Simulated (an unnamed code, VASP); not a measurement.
One calculation of TiAl3, two programs

File POSCAR:

```
TiAl3
1.0
    3.8240007107      0.0000000000      0.0000000000
    0.0000000000      3.8240007107      0.0000000000
    0.0000000000      0.0000000000      8.5638300754
Ti Al
2 6
Direct
    0.0000000000      0.0000000000      0.0000000000
    0.5000000000      0.5000000000      0.5000000000
    0.5000000000      0.5000000000      0.0000000000
    0.0000000000      0.5000000000      0.2500000000
    0.5000000000      0.0000000000      0.2500000000
    0.0000000000      0.0000000000      0.5000000000
    0.5000000000      0.0000000000      0.7500000000
    0.0000000000      0.5000000000      0.7500000000
```

Contents of INCAR.step1:

```
ALGO = Normal
EDIFF = 1E-4
ENCUT = 520
GGA = PE
ISMEAR = 0
LASPH = True
LCHARG = False
LREAL = False
LWAVE = True
NBANDS = 31
NELM = 60
PREC = Accurate
SIGMA = 0.1
```

File INCAR.step2:

```
ALGO = Normal
EDIFF = 1E-7
ENCUT = 520
ISIF = 2
ISMEAR = 0
ISTART = 1
LASPH = True
LCHARG = False
LMIXTAU = True
LREAL = False
LWAVE = False
METAGGA = R2SCAN
NBANDS = 31
NELM = 60
PREC = Accurate
SIGMA = 0.1
```

File KPOINTS:

```
k-points
0
Gamma
  10 10 4
```

Input for the unnamed code:

```yaml
crystal:
  lattice:
    - [3.8240007105, 0.0, 0.0]
    - [0.0, 3.8240007105, 0.0]
    - [0.0, 0.0, 8.563830076]
  atoms:
    - { symbol: Ti, position: [0.0, 0.0, 0.0] }
    - { symbol: Ti, position: [0.5, 0.5, 0.5] }
    - { symbol: Al, position: [0.5, 0.5, 0.0] }
    - { symbol: Al, position: [0.0, 0.5, 0.25] }
    - { symbol: Al, position: [0.5, 0.0, 0.25] }
    - { symbol: Al, position: [0.0, 0.0, 0.5] }
    - { symbol: Al, position: [0.5, 0.0, 0.75] }
    - { symbol: Al, position: [0.0, 0.5, 0.75] }
basis:
  ecutwfc: 500
kpoints:
  mp_grid: { grid: [10, 10, 4] }
hamiltonian:
  xc: r2scan
scf:
  occupations: { method: gaussian, width: 0.1 }
output:
  forces: true
  stress: true
  eigenvalues: true
  write_density: true
  write_potential: true
  elf: true
  volumetric_format: npy
```

Alike in both runs: task single point; functional r2SCAN; k mesh 10 × 10 × 4; occupations gaussian, width 0.1 eV; no spin polarisation.

|  | VASP | unnamed code |
| --- | --- | --- |
| version | VASP 6.6.1 | unnamed code |
| potentials or method | VASP PAW PBE potentials, release 64 (Ti_sv, Al) | scalar-relativistic, plane waves, PAW |
| plane-wave cutoff (eV) | 520 | 500 |
| valence electrons in the cell | 42 | 42 |

```csv
,VASP,unnamed code,unnamed code less VASP
gap on the k mesh at the Fermi level (eV),none,none,-
pressure (GPa),-0.1,0.0,+0.09
"traceless stress, the component that is largest in VASP (GPa)",0.10,0.08,-0.022
```

VASP's potentials were made for PBE, not for r2SCAN. A gap of «none» marks a metal or a gap that the smearing closes. The functional is the same, so the differences come from potentials, cutoffs and numerics.

How long it took:

|  | unnamed code | VASP |
| --- | --- | --- |
| wall time | 33 s | not given |
| run on | 1 thread | 1 core |
| processor | Arm Neoverse V2 | Intel Xeon 6975P-C (Granite Rapids) |
| launch command | `dft run input.yaml --threads 1 --pin off --max-ram 2560MiB --backend cpu --events-out ev --progress --plain --runs-dir out` | `mpirun -np 1 vasp_std > vasp.out` |

Each run was timed once on a shared host, so it is rough. A time includes anything else that the run computed. The unnamed code was a development build.
